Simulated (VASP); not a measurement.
Here is a VASP 6.6.1 calculation.

File INCAR:

```
SYSTEM = HoHgF4
PREC = Accurate
ENCUT = 600
EDIFF = 1E-7
ISMEAR = 0
SIGMA = 0.1
LREAL = .False.
LASPH = .True.
NELM = 200
ALGO = Normal
ISIF = 3
LWAVE = .False.
LCHARG = .False.
GGA = PE
IBRION = 2
NSW = 90
EDIFFG = -0.04
GGA_COMPAT = .False.
NELMIN = 4
LMAXMIX = 6
```

File KPOINTS:

```
regular mesh
0
Gamma
  4 4 4
  0 0 0
```

POSCAR

```
HoHgF4
1.0
    0.0000000000      3.6287148600      3.6287148600
    3.6287148600      0.0000000000      3.6287148600
    3.6287148600      3.6287148600      0.0000000000
Ho Hg F
1 1 4
Direct
    0.2500000000      0.2500000000      0.2500000000
    0.5000000000      0.5000000000      0.5000000000
    0.8751941800      0.8751941800      0.3744174500
    0.3744174500      0.8751941800      0.8751941800
    0.8751941800      0.3744174500      0.8751941800
    0.8751941800      0.8751941800      0.8751941800
```

Potentials or basis: VASP PAW PBE potentials, release 64 (Ho_3, Hg, F), 4f in core.

Launch:

```console
$ cat potpaw_PBE.64/Ho_3/POTCAR potpaw_PBE.64/Hg/POTCAR potpaw_PBE.64/F/POTCAR > POTCAR
$ mpirun -np 1 vasp_std > vasp.out
```

(1) Estimate the relaxed volume.

(2) Estimate the relaxed cell.

(3) Estimate the band gap on the k mesh.

(4) What does it give for the space group after relaxing (to 0.1 Å)?

Answers

(1) 13.33 Å³/atom.

(2) a = 4.836 Å, b = 4.836 Å, c = 4.836 Å, α = 60.00°, β = 60.00°, γ = 60.00°.

(3) zero (an odd number of electrons rules out a gap without spin polarisation).

(4) F-43m (No. 216).

Caveat: the k points lie up to 0.40 Å⁻¹ apart in the final cell, too coarse for converged energies and pressures of a metal; the volume moved by over 15 % at a fixed basis, so the end points are rough; spin-orbit coupling is left out, which moves the levels of the heavy elements; the 4f electrons are frozen in the core, so they carry no moment and show no levels; an odd number of electrons without spin polarisation forces a metal; a magnetic or distorted state may lie lower; the run has no spin polarisation.

Timing: the PBE cell relaxation behind this (6 atoms in its input) took 93 s on one MPI rank of Intel Xeon Platinum 8488C (Sapphire Rapids). The host was shared with other jobs, which can slow a run.
